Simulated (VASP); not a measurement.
HfO2, 3 atoms in the cell. The cell holds a slab with vacuum, 3 atoms: a = 3.013 Å, b = 3.013 Å, c = 18.000 Å, α = 90.00°, β = 90.00°, γ = 120.00°. 

- Program: VASP 6.6.1
- Task: relaxation of cell and atoms
- Functional: PBE
- Potentials or basis: VASP PAW PBE potentials, release 64 (Hf_pv, O)
- Cutoff: 700 eV
- k mesh: 12 × 12 × 1
- Occupations: fermi-dirac, width 0.02 eV
- Spin: no spin polarisation
- Dipole correction: yes
- Further INCAR settings: ALGO = Normal; EDIFF = 1e-07; NELMDL = -8; IBRION = 2; EDIFFG = -0.005; NSW = 80; ISIF = 3

Potentials or basis: VASP PAW PBE potentials, release 64 (Hf_pv, O).

Launch:

```sh
$ cat potpaw_PBE.64/Hf_pv/POTCAR potpaw_PBE.64/O/POTCAR > POTCAR
$ mpirun -np 1 vasp_std > vasp.out
```

Hardware: 1 thread of Intel(R) Xeon(R) Platinum 8488C (Sapphire Rapids), with other jobs on the host.

**Question.** Estimate the wall time of this run.

**Answer.** Run time: 11 min on 1 thread of Intel(R) Xeon(R) Platinum 8488C (Sapphire Rapids), with other jobs on the host, peak memory 0.41 GiB. Counts: scf iterations 109, k points 19, ion steps 9.
